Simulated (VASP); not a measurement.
# I (C2/m) in VASP: a series of runs

I is run at these levels: PBE, RPBE, LDA, BLYP, PBEsol; tasks: single point, relaxation of cell and atoms.

Everything below comes from runs of VASP 6.6.1. Logs are shortened: lines on timing, memory, paths and dates and some standing lists are left out, and cuts for length are marked.

### 1 The cell of the first run

Symmetry: C2/m, No. 12, monoclinic system. The conventional cell has a = 5.077 Å, b = 7.413 Å, c = 2.880 Å, α = 90.00°, β = 124.24°, γ = 90.00°. I (site symmetry 2/m) has 2 I at 2.88 Å within 3.8 Å.

### 2 Single point, PBE

INCAR

```
SYSTEM = I
  PREC = Accurate
  ENCUT = 520
  EDIFF = 1E-7
  ISMEAR = 0
  SIGMA = 0.01
  LREAL = .FALSE.
  LASPH = .TRUE.
  NELM = 80
  ALGO = Normal
  ISIF = 2
  LWAVE = .FALSE.
  LCHARG = .FALSE.
  GGA = PE
  NBANDS = 10
```

KPOINTS

```
regular mesh
0
G
  7 7 11
  0 0 0
```

POSCAR

```
I
1.0
    2.5383465792     -3.7066249365      0.0000000000
    2.5383465792      3.7066249365      0.0000000000
   -1.6208748370      0.0000000000      2.3810977968
I
1
Direct
    0.5000000000      0.5000000000      0.5000000000
```

Potentials or basis: VASP PAW PBE potentials, release 64 (I).

Started as:

```
$ cat potpaw_PBE.64/I/POTCAR > POTCAR
$ mpirun -np 1 vasp_std > vasp.out
```

OUTCAR:

```text
SYSTEM = I
   PREC = Accurate
   ENCUT = 520
   EDIFF = 1E-7
   ISMEAR = 0
   LREAL = .FALSE.
   LASPH = .TRUE.
   NELM = 80
   ISIF = 2
   GGA = PE

 ion  position               nearest neighbor table
   1  0.500  0.500  0.500-

  LATTYP: Found a base centered monoclinic cell.
 ALAT       =     5.0766931584
 B/A-ratio  =     1.4602517114
 C/A-ratio  =     0.5673826054
 COS(beta)  =    -0.5627202553

  Lattice vectors:

 A1 = (   2.5383465792,  -3.7066249365,   0.0000000000)
 A2 = (   2.5383465792,   3.7066249365,   0.0000000000)
 A3 = (  -1.6208748370,   0.0000000000,   2.3810977968)

Analysis of symmetry for initial positions (statically):
=====================================================================
 Subroutine PRICEL returns:
 Original cell was already a primitive cell.

 Routine SETGRP: Setting up the symmetry group for a
 base centered monoclinic supercell.

 Subroutine GETGRP returns: Found  4 space group operations
 (whereof  4 operations were pure point group operations)
 out of a pool of  4 trial point group operations.

The static configuration has the point symmetry C_2h.

Analysis of symmetry for dynamics (positions and initial velocities):
=====================================================================
 Subroutine PRICEL returns:
 Original cell was already a primitive cell.

 Routine SETGRP: Setting up the symmetry group for a
 base centered monoclinic supercell.

 Subroutine GETGRP returns: Found  4 space group operations
 (whereof  4 operations were pure point group operations)
 out of a pool of  4 trial point group operations.

The dynamic configuration has the point symmetry C_2h.

 Subroutine INISYM returns: Found  4 space group operations
 (whereof  4 operations are pure point group operations),
 and found     1 'primitive' translations

----------------------------------------------------------------------------------------

                                     Primitive cell

  volume of cell :      44.8061

  direct lattice vectors                    reciprocal lattice vectors
     2.538346579 -3.706624936  0.000000000     0.196978618 -0.134893605  0.134088438
     2.538346579  3.706624936  0.000000000     0.196978618  0.134893605  0.134088438
    -1.620874837  0.000000000  2.381097797     0.000000000  0.000000000  0.419974350

  length of vectors
     4.492468339  4.492468339  2.880427391     0.273818498  0.273818498  0.419974350

  position of ions in fractional coordinates (direct lattice)
     0.500000000  0.500000000  0.500000000

  ion indices of the primitive-cell ions
   primitive index   ion index
                 1           1

----------------------------------------------------------------------------------------

 KPOINTS: regular mesh

Automatic generation of k-mesh.
 Grid dimensions read from file:
 generate k-points for:    7    7   11

 Generating k-lattice:

  Cartesian coordinates                     Fractional coordinates (reciprocal lattice)
     0.028139803 -0.019270515  0.019155491     0.142857143 -0.000000000  0.000000000
     0.028139803  0.019270515  0.019155491    -0.000000000  0.142857143  0.000000000
     0.000000000  0.000000000  0.038179486     0.000000000  0.000000000  0.090909091

  Length of vectors
     0.039116928  0.039116928  0.038179486

  Shift w.r.t. Gamma in fractional coordinates (k-lattice)
     0.000000000  0.000000000  0.000000000

 Subroutine IBZKPT returns following result:
 ===========================================

 Found    156 irreducible k-points:

 Following reciprocal coordinates:
            Coordinates               Weight
  0.000000  0.000000  0.000000      1.000000
  0.142857  0.000000  0.000000      4.000000
  0.285714 -0.000000  0.000000      4.000000
  0.428571  0.000000  0.000000      4.000000
  0.142857  0.142857  0.000000      2.000000
  0.285714  0.142857 -0.000000      4.000000
[... 16 lines left out ...]
 -0.142857  0.000000  0.090909      4.000000
  0.142857  0.142857  0.090909      2.000000
 [... further k-points ...]
   k-points           NKPTS =    156   k-points in BZ     NKDIM =    156   number of bands    NBANDS=     10
   number of dos      NEDOS =    301   number of ions     NIONS =      1
   total plane-waves  NPLWV =  31104
   dimension x,y,z NGX =    36 NGY =   36 NGZ =   24
   dimension x,y,z NGXF=    72 NGYF=   72 NGZF=   48
   ions per type =               1
   NGX,Y,Z   is equivalent  to a cutoff of  13.32, 13.32, 13.85 a.u.
   NGXF,Y,Z  is equivalent  to a cutoff of  26.64, 26.64, 27.70 a.u.
 SYSTEM =  I
   PREC   = accura    normal or accurate (medium, high low for compatibility)
   ISTART =      0    job   : 0-new  1-cont  2-samecut
   ICHARG =      2    charge: 1-file 2-atom 10-const
   ISPIN  =      1    spin polarized calculation?
   LNONCOLLINEAR =      F non collinear calculations
   LSORBIT =      F    spin-orbit coupling
   LASPH  =      T    aspherical Exc in radial PAW
   ENCUT  =  520.0 eV  38.22 Ry    6.18 a.u.   8.35  8.35  5.36*2*pi/ulx,y,z
   NELM   =     80;   NELMIN=  2; NELMDL= -5     # of ELM steps
   EDIFF  = 0.1E-06   stopping-criterion for ELM
   LREAL  =      F    real-space projection
   EDIFFG = 0.1E-05   stopping-criterion for IOM
   NSW    =      0    number of steps for IOM
   IBRION =     -1    ionic relax: 0-MD 1-quasi-New 2-CG
   NFREE  =      0    steps in history (QN), initial steepest desc. (CG)
   ISIF   =      2    stress and relaxation
   ISYM   =      2    0-nonsym 1-usesym 2-fastsym
   POTIM  = 0.5000    time-step for ionic-motion
   TEBEG  =    0.0;   TEEND  =   0.0 temperature during run
   PSTRESS=    0.0 pullay stress
   NELECT =       7.0000    total number of electrons
   NUPDOWN=      -1.0000    fix difference up-down
   EMIN   =  10.00;   EMAX   =-10.00  energy-range for DOS
   EFERMI =   0.00;   METHOD = LEGACY
   ISMEAR =     0;   SIGMA  =   0.01  broadening in eV -4-tet -1-fermi 0-gaus
   EFERMI_NEDOS =   21; number of points for ismear=-14 and -15
   IALGO  =     38    algorithm
   IMIX   =      4    mixing-type and parameters
     AMIX     =   0.40;   BMIX     =  1.00
     AMIX_MAG =   1.60;   BMIX_MAG =  1.00
  volume/ion in A,a.u.               =      44.81       302.37
  Fermi-wavevector in a.u.,A,eV,Ry     =   0.881716  1.666201 10.577477  0.777423
  Thomas-Fermi vector in A             =   2.002249
   LORBIT       =      0    0 simple, 1 ext, 2 COOP (PROOUT), +10 PAW based schemes
   GGA     = PE    functional components
   LHFCALC =     F    Hartree Fock is set to
   AEXX    =    0.0000 exact exchange contribution
   IVDW    =     0    specifies the selected vdW correction
   LEPSILON=     F    determine dielectric tensor
   LRPA    =     F    only Hartree local field effects (RPA)
 non-spin polarized calculation
 Gauss-broadening in eV      SIGMA  =   0.01
  energy-cutoff  :      520.00
  volume of cell :       44.81
 maximum number of plane-waves:      1223
 NGX is ok and might be reduce to    36

 number of electron       7.0000000 magnetization

 Free energy of the ion-electron system (eV)
  ---------------------------------------------------
  ext. energy  EPLUGINS =         0.00000000
  ---------------------------------------------------
  free energy    TOTEN  =        -1.39253832 eV

  energy without entropy =       -1.39250759  energy(sigma->0) =       -1.39252296

 E-fermi :   2.2197     XC(G=0):  -7.7586

 val. band max:        2.2125099273   @ k =   0.2857   0.1429   0.4545
 cond. band min:       2.2309755937   @ k =   0.4286   0.4286   0.1818
 fundamental gap:      0.0184656664
 Fermi energy:         2.2197461942

 k-point     1 :       0.0000    0.0000    0.0000
  band No.  band energies     occupation
      1     -11.4317      2.00000
      2       0.5953      2.00000
      3       0.6226      2.00000
      4       6.1112      0.00000
      5       6.5106      0.00000
      6      10.0167      0.00000
      7      10.3155      0.00000
      8      12.8468      0.00000
      9      12.9119      0.00000
     10      17.9500      0.00000

 k-point     2 :       0.1429    0.0000    0.0000
  band No.  band energies     occupation
      1     -11.3820      2.00000
      2       0.1196      2.00000
      3       0.5019      2.00000
      4       6.1140      0.00000
      5       7.2097      0.00000
      6       9.5496      0.00000
      7      10.5968      0.00000
      8      12.8472      0.00000
      9      14.3841      0.00000
     10      18.1687      0.00000

 k-point     3 :       0.2857   -0.0000    0.0000
  band No.  band energies     occupation
      1     -11.2658      2.00000
      2      -0.7636      2.00000
      3       0.2944      2.00000
      4       6.1205      0.00000
      5       7.6799      0.00000
      6      10.0435      0.00000
      7      12.0014      0.00000
      8      12.8555      0.00000
      9      17.2051      0.00000
     10      18.2495      0.00000

 k-point     4 :       0.4286    0.0000    0.0000
  band No.  band energies     occupation
      1     -11.1676      2.00000
      2      -1.3460      2.00000
      3       0.1415      2.00000
      4       6.1259      0.00000
      5       7.3375      0.00000
      6      12.0117      0.00000
      7      12.8511      0.00000
      8      14.0530      0.00000
      9      16.8833      0.00000
     10      17.5162      0.00000
[... 222 lines left out ...]
 k-point    22 :      -0.2857    0.0000    0.0909
  band No.  band energies     occupation
      1     -11.1871      2.00000
      2      -0.2200      2.00000
      3       0.4907      2.00000
      4       4.8267      0.00000
      5       7.8874      0.00000
      6       9.5260      0.00000
      7      11.4437      0.00000
      8      14.1804      0.00000
      9      15.7034      0.00000
     10      15.9320      0.00000

 k-point    23 :      -0.1429    0.0000    0.0909
  band No.  band energies     occupation
      1     -11.2779      2.00000
      2       0.5405      2.00000
      3       0.6972      2.00000
      4       4.8316      0.00000
      5       6.9286      0.00000
      6       9.9207      0.00000
      7      10.5526      0.00000
      8      13.6096      0.00000
      9      14.2424      0.00000
     10      15.3783      0.00000

 k-point    24 :       0.1429    0.1429    0.0909
  band No.  band energies     occupation
      1     -11.0907      2.00000
      2      -0.7743      2.00000
      3       0.2011      2.00000
      4       4.8855      0.00000
      5       8.9356      0.00000
      6       9.0034      0.00000
      7      13.2227      0.00000
      8      14.3212      0.00000
      9      15.6729      0.00000
     10      16.0586      0.00000

 [... further k-points ...]

------------------------ aborting loop because EDIFF is reached ----------------------------------------

  FORCE on cell =-STRESS in cart. coord.  units (eV):
  Direction    XX          YY          ZZ          XY          YZ          ZX
  --------------------------------------------------------------------------------------
  -------------------------------------------------------------------------------------
  Total        0.2668291      0.2289007      0.3542944      0.0000000      0.0000000     -0.1359256
  in kB        9.5412873      8.1850407     12.6688747      0.0000000      0.0000000     -4.8604341
  external PRESSURE =      10.1317342 kB  Pullay stress =       0.0000000 kB

 VOLUME and BASIS-vectors are now :
 -----------------------------------------------------------------------------
  energy-cutoff  :      520.00
  volume of cell :       44.81
      direct lattice vectors                 reciprocal lattice vectors
     2.538346579 -3.706624936  0.000000000     0.196978618 -0.134893605  0.134088438
     2.538346579  3.706624936  0.000000000     0.196978618  0.134893605  0.134088438
    -1.620874837  0.000000000  2.381097797     0.000000000  0.000000000  0.419974350

 POSITION                                       TOTAL-FORCE (eV/Angst)
 -----------------------------------------------------------------------------------
      1.72791      0.00000      1.19055        -0.000000      0.000000      0.000000
 -----------------------------------------------------------------------------------
    total drift:                                0.000000      0.000000      0.000000

  FREE ENERGIE OF THE ION-ELECTRON SYSTEM (eV)
  ---------------------------------------------------
  free  energy   TOTEN  =        -1.3925383244 eV

  energy  without entropy=       -1.3925075897  energy(sigma->0) =       -1.39252296
```

Run time: 2.9 min. Hardware: 1 thread of AMD EPYC, shared host; peak memory 0.19 GiB.

Results:

| Quantity | Value |
| --- | --- |
| Free energy | -1.3925 eV |
| Pressure | 1.0 GPa |
| Band gap on the k mesh | zero (an odd number of electrons rules out a gap without spin polarisation) |

Stress tensor (GPa, compression positive):
```
 0.95  0.00 -0.49
 0.00  0.82  0.00
-0.49  0.00  1.27
```

Caveat: spin-orbit coupling is left out, which moves the levels of the heavy elements; an odd number of electrons without spin polarisation forces a metal; a magnetic or distorted state may lie lower.

### 3 Single point, RPBE

INCAR

```
  PREC = Accurate
  ENCUT = 520
  EDIFF = 1E-7
  ISMEAR = 0
  SIGMA = 0.02
  LREAL = False
  LASPH = True
  NELM = 100
  ALGO = Normal
  ISIF = 2
  LWAVE = False
  LCHARG = True
  GGA = RP
  LELF = True
  LVHAR = True
  NBANDS = 10
```

KPOINTS

```
Automatic mesh
0
Gamma
  7 7 11
```

POSCAR is that of step 2.

Potentials or basis: VASP PAW PBE potentials, release 64 (I).

Started as:

```
$ cat potpaw_PBE.64/I/POTCAR > POTCAR
$ mpirun -np 1 vasp_std > vasp.out
```

It took 3.1 min on 1 thread of AMD EPYC, shared host; peak memory 0.19 GiB.

The run converged. Its results:

```
Free energy            : -1.1364 eV
Pressure               : 2.3 GPa
Band gap on the k mesh : zero (an odd number of electrons rules out a gap without spin polarisation)
```

Stress tensor (GPa, compression positive):
```
 2.22  0.00 -0.54
 0.00  2.03  0.00
-0.54  0.00  2.58
```

Levels at points of the mesh, in eV from the Fermi level:
```tsv
k point	band 1	band 2	band 3	band 4	band 5	band 6	band 7
(0.00, 0.00, 0.00)	-13.61	-1.64	-1.61	3.93	4.57	7.92	8.22
```

Caveat: the PAW data sets were made with another functional, which shifts forces and pressure a little; spin-orbit coupling is left out, which moves the levels of the heavy elements; an odd number of electrons without spin polarisation forces a metal; a magnetic or distorted state may lie lower.

### 4 Single point, LDA

INCAR

```
SYSTEM = I
PREC = Accurate
ENCUT = 520
EDIFF = 1E-7
ISMEAR = 0
SIGMA = 0.1
LREAL = .False.
LASPH = .True.
NELM = 60
ALGO = Normal
ISIF = 2
LWAVE = .False.
LCHARG = .False.
NBANDS = 10
```

KPOINTS

```
Automatic mesh
0
Gamma
  7 7 11
  0 0 0
```

POSCAR is that of step 3.

Potentials or basis: VASP PAW LDA potentials, release 64 (I).

Started as:

```
$ cat potpaw_LDA.64/I/POTCAR > POTCAR
$ mpirun -np 1 vasp_std > vasp.out
```

It took 2.8 min on 1 thread of AMD EPYC, shared host; peak memory 0.17 GiB.

It converged, with:

```yaml
Free_energy: -1.8554 eV
Pressure: -1.3 GPa
Band_gap_on_the_k_mesh: zero (an odd number of electrons rules out a gap without spin polarisation)
```

Stress tensor (GPa, compression positive):
```
-1.44  0.00  0.01
 0.00 -1.01  0.00
 0.01  0.00 -1.54
```

Levels at points of the mesh, in eV from the Fermi level:
| k point | band 1 | band 2 | band 3 | band 4 | band 5 | band 6 | band 7 | band 8 |
| --- | --- | --- | --- | --- | --- | --- | --- | --- |
| (0.00, 0.00, 0.00) | -13.66 | -1.55 | -1.54 | 3.85 | 4.02 | 7.71 | 8.01 | 10.41 |

Caveat: spin-orbit coupling is left out, which moves the levels of the heavy elements; an odd number of electrons without spin polarisation forces a metal; a magnetic or distorted state may lie lower.

(Continued in part 2 of 2.)

The gap in the log of VASP goes by the Fermi energy; the results here count the filled bands.